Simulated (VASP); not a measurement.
LiF (rocksalt type):

```
Li F
1.0
     0.00000    2.03405    2.03405
     2.03405    0.00000    2.03405
     2.03405    2.03405    0.00000
Li F
1 1
Direct
  0.00000 0.00000 0.00000
  0.50000 0.50000 0.50000
```

Base run:

| Property | Result |
| --- | --- |
| Program | VASP 6.6.1 |
| Functional | LDA |
| Potentials or basis | VASP PAW LDA potentials, release 64 (Li_sv, F) |
| Cutoff | 520 eV |
| k mesh | 14 × 14 × 14 |
| Occupations | fermi-dirac, width 0.03 eV |
| Spin | no spin polarisation |

Its results: band gap on the k mesh 8.57 eV.

Question: The run is repeated on the same cell with these changes: functional from LDA to PBE; potentials or basis from VASP PAW LDA potentials, release 64 (Li_sv, F) to VASP PAW PBE potentials, release 64 (Li_sv, F). What comes out?

Answer: Band gap on the k mesh 8.83 eV.

A k mesh can miss the band edges.

Wall times with 2 atoms in the input: LDA single point, 9.7 s; PBE single point, 11 s. They ran on one MPI rank of Intel Xeon Platinum 8488C (Sapphire Rapids). The times give a sense of scale, and aren't a controlled comparison. The hosts were shared, so the times are rough.
